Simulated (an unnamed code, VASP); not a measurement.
MoS2 in VASP and in the unnamed code

File INCAR:

```
ALGO = Normal
EDIFF = 1E-6
EDIFFG = -0.01
ENCUT = 600
IBRION = 2
ISIF = 3
ISMEAR = -1
LASPH = T
LCHARG = F
LREAL = F
LWAVE = F
NELM = 60
NSW = 60
PREC = Accurate
SIGMA = 0.05
```

File KPOINTS:

```
k-points
0
Gamma
  10 10 10
```

POSCAR

```
MoS2
1.0
    1.5800000000      0.9122134253      6.1500000000
   -1.5800000000      0.9122134253      6.1500000000
    0.0000000000     -1.8244268506      6.1500000000
Mo S
1 2
Direct
    0.0000000000      0.0000000000      0.0000000000
    0.4170000000      0.4170000000      0.4170000000
    0.2500000000      0.2500000000      0.2500000000
```

input.yaml

```yaml
crystal:
  lattice:
    - [1.58, 0.9122134253, 6.15]
    - [-1.58, 0.9122134253, 6.15]
    - [0.0, -1.8244268506, 6.15]
  atoms:
    - { symbol: Mo, position: [0.0, 0.0, 0.0] }
    - { symbol: S, position: [0.417, 0.417, 0.417] }
    - { symbol: S, position: [0.25, 0.25, 0.25] }
hamiltonian:
  xc: lda
  pseudopotentials: { kind: paw }
kpoints:
  mp_grid: { grid: [10, 10, 10] }
scf:
  occupations: { method: fermi_dirac, width: 0.05 }
output:
  forces: true
  stress: true
  eigenvalues: true
relax:
  f_tol: 0.01
  max_steps: 40
  cell: { stress_tol: 0.05 }
```

Alike in both runs: task relaxation of cell and atoms; functional LDA; k mesh 10 × 10 × 10; occupations fermi-dirac, width 0.05 eV; no spin polarisation.

|  | VASP | unnamed code |
| --- | --- | --- |
| version | VASP 6.6.1 | unnamed code |
| potentials or method | VASP PAW LDA potentials, release 64 (Mo_sv, S) | unnamed-code PAW |
| plane-wave cutoff (eV) | 600 | 420 |
| valence electrons in the cell | 26 | 26 |

|  | VASP | unnamed code | unnamed code less VASP |
| --- | --- | --- | --- |
| gap on the k mesh at the Fermi level, each at its own relaxed structure (eV) | 0.74 | 0.73 | -0.009 |
| relaxed volume (Å³/atom) | 16.92 | 16.90 | -0.012 |
| relaxed length of the cell vector where the two differ most in proportion (Å) | 6.255 | 6.258 | +0.0023 |

LDA's correlation is that of Perdew and Zunger in VASP and of Perdew and Wang (1992) in the unnamed code.

Noted on the unnamed code's run: the plane-wave basis is chosen anew once the cell has moved, so the energies of steps on either side of that aren't comparable.

Cost of the runs:

|  | VASP | unnamed code |
| --- | --- | --- |
| wall time | not given | 28 s |
| run on | 1 core | 2 threads |
| processor | Intel Xeon Platinum 8488C (Sapphire Rapids) | AMD EPYC 7R43 (Zen 3) |
| launch command | `mpirun -np 1 vasp_std > vasp.out` | `dft run input.yaml --threads 2 --pin off --max-ram 5632MiB --backend cpu --events-out ev --progress --plain --runs-dir out` |

Each run was timed once on a host shared with other jobs, which can slow it. The unnamed code's time covers its whole relaxation, of 6 steps. The unnamed code was a development build.
